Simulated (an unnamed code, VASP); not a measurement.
# Two plane-wave programs on Si3B4

```
Si B
1.0
     7.81858    0.00000    0.00000
    -3.90929    6.77109    0.00000
     0.00000    0.00000    3.41078
Si B
6 8
Direct
  0.65319 0.61733 0.75000
  0.96414 0.34681 0.75000
  0.61733 0.96414 0.25000
  0.34681 0.38267 0.25000
  0.03586 0.65319 0.25000
  0.38267 0.03586 0.75000
  0.57171 0.69266 0.25000
  0.12095 0.42829 0.25000
  0.69266 0.12095 0.75000
  0.42829 0.30734 0.75000
  0.87905 0.57171 0.75000
  0.30734 0.87905 0.25000
  0.33333 0.66667 0.25000
  0.66667 0.33333 0.75000
```

Alike in both runs: functional PBE; k mesh 6 × 6 × 10; occupations gaussian, width 0.1 eV; no spin polarisation.

The unnamed code relaxed the structure, and its values are those at the end. VASP's run is a single point on that final structure, the one shown.

|  | VASP | unnamed code |
| --- | --- | --- |
| version | VASP 6.6.1 | unnamed code |
| potentials or method | VASP PAW PBE potentials, release 64 (Si, B) | scalar-relativistic, plane waves, PAW |
| plane-wave cutoff (eV) | 520 | 420 |
| valence electrons in the cell | 48 | 48 |

VASP gave:

| Quantity | Value |
| --- | --- |
| gap on the k mesh at the Fermi level (eV) | none |
| pressure (GPa) | -0.1 |
| rms of the force components (eV/Å) | 0.005 |

Q: Which values does the unnamed code return?

A: gap on the k mesh at the Fermi level (eV): none; pressure (GPa): 0.0; rms of the force components (eV/Å): 0.001.

A gap of «none» marks a metal or a gap that the smearing closes. The functional is the same, so the differences come from potentials, cutoffs and numerics.

Run times:

|  | unnamed code | VASP |
| --- | --- | --- |
| wall time | 119 s | not given |
| run on | 1 thread | 1 core |
| processor | Arm Neoverse V1 | Intel Xeon Platinum 8488C (Sapphire Rapids) |
| launch command | `dft run input.yaml --threads 1 --pin off --max-ram 2560MiB --backend cpu --events-out ev --progress --plain --runs-dir out` | `mpirun -np 1 vasp_std > vasp.out` |

Each run was timed once on a host shared with other jobs, which can slow it. The unnamed code's time covers its whole relaxation, of 5 steps. The unnamed code was a development build.
